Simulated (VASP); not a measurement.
Input of a VASP 6.6.1 run:

File POSCAR:

```
InAs
1.0
    4.2680970000      0.0000000000      0.0000000000
    2.1340485000      3.6962804278      0.0000000000
    2.1340485000      1.2320934759      3.4848866076
In As
1 1
Direct
    0.0000000000      0.0000000000      0.0000000000
    0.2500000000      0.2500000000      0.2500000000
```

File INCAR.step1:

```
  PREC = Accurate
  ENCUT = 400
  EDIFF = 1E-5
  ISMEAR = 0
  SIGMA = 0.01
  LREAL = F
  LASPH = T
  NELM = 120
  ALGO = Normal
  ISIF = 2
  LWAVE = T
  LCHARG = F
  NBANDS = 16
  GGA = PE
  GGA_COMPAT = F
```

Contents of INCAR.step2:

```
  PREC = Accurate
  ENCUT = 400
  EDIFF = 1E-6
  ISMEAR = 0
  SIGMA = 0.01
  LREAL = F
  LASPH = T
  NELM = 120
  ALGO = Normal
  ISIF = 2
  LWAVE = F
  LCHARG = F
  GGA = PE
  LHFCALC = T
  AEXX = 0.05
  HFSCREEN = 0.20786987370883472
  PRECFOCK = Normal
  NBANDS = 16
  ISTART = 1
  GGA_COMPAT = F
```

KPOINTS

```
regular mesh
0
Gamma
  4 4 4
```

Potentials or basis: VASP PAW PBE potentials, release 64 (In_d, As).

Command:

```sh
$ cat potpaw_PBE.64/In_d/POTCAR potpaw_PBE.64/As/POTCAR > POTCAR
$ cp INCAR.step1 INCAR
$ mpirun -np 1 vasp_std > vasp.out
$ cp INCAR.step2 INCAR
$ mpirun -np 1 vasp_std > vasp.out
```

(1) Predict the pressure.

(2) Predict the band gap on the k mesh.

Results:

(1) 4.4 GPa.

(2) zero (filled and empty bands touch).

Caveat: the k points lie up to 0.45 Å⁻¹ apart; the PAW data sets were made with another functional, which shifts forces and pressure a little; spin-orbit coupling is left out, which moves the levels of the heavy elements.

The VASP run behind this (2 atoms in its input) took 3.9 min of wall time on one MPI rank of Intel Xeon (Emerald Rapids). The host was shared with other jobs.
